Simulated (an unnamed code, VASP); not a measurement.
In2P in VASP and in the unnamed code

```
In P
1.0
    -4.22244    4.22244    2.17009
     4.22244   -4.22244    2.17009
     4.22244    4.22244   -2.17009
In P
4 2
Direct
  0.37500 0.62500 0.75000
  0.37500 0.12500 0.75000
  0.37500 0.62500 0.25000
  0.87500 0.62500 0.25000
  0.00000 0.00000 0.00000
  0.75000 0.25000 0.50000
```

Alike in both runs: functional PBE; k mesh 6 × 6 × 6; occupations gaussian, width 0.1 eV; no spin polarisation.

The unnamed code relaxed the structure, and its values are those at the end. VASP's run is a single point on that final structure, the one shown.

|  | VASP | unnamed code |
| --- | --- | --- |
| version | VASP 6.6.1 | unnamed code |
| potentials or method | VASP PAW PBE potentials, release 64 (In_d, P) | scalar-relativistic, plane waves, PAW |
| plane-wave cutoff (eV) | 520 | 420 |
| valence electrons in the cell | 62 | 62 |

|  | VASP | unnamed code | unnamed code less VASP |
| --- | --- | --- | --- |
| gap on the k mesh at the Fermi level (eV) | none | none | - |
| pressure (GPa) | 0.0 | 0.0 | +0.04 |

A gap of «none» marks a metal or a gap that the smearing closes.

Run times:

- unnamed code: 69 s of wall time on 1 thread of an Intel Xeon Platinum 8488C (Sapphire Rapids), started by `dft run input.yaml --threads 1 --pin off --max-ram 2560MiB --backend cpu --events-out ev --progress --plain --runs-dir out`.

Each run was timed once on a host shared with other jobs, which can slow it. The unnamed code's time covers its whole relaxation, of 12 steps. The unnamed code was a development build. These times show the scale of the cost.
